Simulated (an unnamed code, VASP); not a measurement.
## Two plane-wave programs on Zn

Contents of INCAR:

```
SYSTEM = Zn
ALGO = Fast ; EDIFF = 1E-6
EDIFFG = -0.025 ; ENCUT = 600
GGA = PE ; IBRION = 2
ISIF = 3 ; ISMEAR = 0
LASPH = .True. ; LCHARG = .False.
LREAL = .False. ; LWAVE = .False.
NELM = 100 ; NSW = 90
PREC = Accurate ; SIGMA = 0.1
```

File KPOINTS:

```
k-points
0
Gamma
  6 6 8
  0 0 0
```

POSCAR

```
Zn
1.0
    5.3886724160      0.0000000000      0.0000000000
   -2.6943362080      4.6667272049      0.0000000000
    0.0000000000      0.0000000000      4.1704534998
Zn
6
Direct
    0.6519848304      0.8259924152      0.2500000000
    0.1740075848      0.3480151696      0.2500000000
    0.8259924152      0.1740075848      0.7500000000
    0.3480151696      0.1740075848      0.7500000000
    0.8259924152      0.6519848304      0.7500000000
    0.1740075848      0.8259924152      0.2500000000
```

Input for the unnamed code:

```yaml
crystal:
  lattice:
    - [5.388672416, 0.0, 0.0]
    - [-2.694336208, 4.6667272049, 0.0]
    - [0.0, 0.0, 4.1704534998]
  atoms:
    - { symbol: Zn, position: [0.6519848304, 0.8259924152, 0.25] }
    - { symbol: Zn, position: [0.1740075848, 0.3480151696, 0.25] }
    - { symbol: Zn, position: [0.8259924152, 0.1740075848, 0.75] }
    - { symbol: Zn, position: [0.3480151696, 0.1740075848, 0.75] }
    - { symbol: Zn, position: [0.8259924152, 0.6519848304, 0.75] }
    - { symbol: Zn, position: [0.1740075848, 0.8259924152, 0.25] }
basis:
  ecutwfc: 420
kpoints:
  mp_grid: { grid: [6, 6, 8] }
hamiltonian:
  xc: pbe
scf:
  occupations: { method: gaussian, width: 0.1 }
output:
  forces: true
  stress: true
  eigenvalues: true
relax:
  adjacent_minimum: "off"
  f_tol: 0.025
  max_steps: 70
  cell: { stress_tol: 0.12 }
```

Alike in both runs: task relaxation of cell and atoms; functional PBE; k mesh 6 × 6 × 8; occupations gaussian, width 0.1 eV; no spin polarisation.

|  | VASP | unnamed code |
| --- | --- | --- |
| version | VASP 6.6.1 | unnamed code |
| potentials or method | VASP PAW PBE potentials, release 64 (Zn), cutoff 600 eV | scalar-relativistic, plane waves, PAW |
| valence electrons in the cell | 72 | 72 |

|  | VASP | unnamed code | unnamed code less VASP |
| --- | --- | --- | --- |
| gap on the k mesh at the Fermi level, each at its own relaxed structure (eV) | none | none | - |
| relaxed volume (Å³/atom) | 17.65 | 17.61 | -0.037 |
| relaxed cell length with the largest relative difference (Å) | 5.349 | 5.344 | -0.0046 |

A gap of «none» marks a metal or a gap that the smearing closes.

Time and hardware:

- unnamed code: 46 s of wall time on 2 threads of an Intel Xeon at 2.5 GHz (Skylake/Cascade Lake), started by `dft run input.yaml --threads 2 --pin off --max-ram 5120MiB --backend cpu --events-out ev --progress --plain --runs-dir out`.

Each run was timed once on a host shared with other jobs, which can slow it. The unnamed code's time covers its whole relaxation, of 4 steps. The unnamed code was a development build.
